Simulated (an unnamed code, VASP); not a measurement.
Two plane-wave programs on InSb

```xyz
4
Lattice="4.6453 0.0000 0.0000 -2.3227 4.0230 0.0000 0.0000 0.0000 19.0491" Properties=species:S:1:pos:R:3 pbc="T T T"
In    0.0000    2.6820    5.2746
In    2.3227    1.3410   10.7491
Sb    2.3227    1.3410    4.5000
Sb    4.6453    0.0000    9.9746
```

Alike in both runs: task single point; functional PBE; dispersion D3(BJ); k mesh 6 × 6 × 1; occupations gaussian, width 0.05 eV; no spin polarisation.

|  | VASP | unnamed code |
| --- | --- | --- |
| version | VASP 6.6.1 | unnamed code |
| potentials or method | VASP PAW PBE potentials, release 64 (In_d, Sb), cutoff 400 eV | scalar-relativistic, plane waves, PAW |
| valence electrons in the cell | 36 | 56 |

The unnamed code gave:

| Quantity | Value |
| --- | --- |
| gap on the k mesh at the Fermi level (eV) | 0.16 |
| least direct gap on the mesh (eV) | 0.16 |
| rms of the force components (eV/Å) | 0.036 |

Task: Estimate VASP's values.

Result: gap on the k mesh at the Fermi level (eV): 0.15; least direct gap on the mesh (eV): 0.15; rms of the force components (eV/Å): 0.037.

VASP's potentials hold 36 valence electrons a cell and the unnamed code's 56, so a difference there can come from the potentials and not from the codes.

Spin-orbit coupling is off throughout.

Run times:

- unnamed code: 4.5 s of wall time on 1 thread of an Intel Xeon Platinum 8559C (Emerald Rapids), started by `dft run input.yaml --threads 1 --pin off --max-ram 3072MiB --backend cpu --events-out ev --progress --plain --runs-dir out`.

Each run was timed once on a shared host, so it is rough. A time includes anything else that the run computed. The unnamed code was a development build. These times show the scale of the cost.
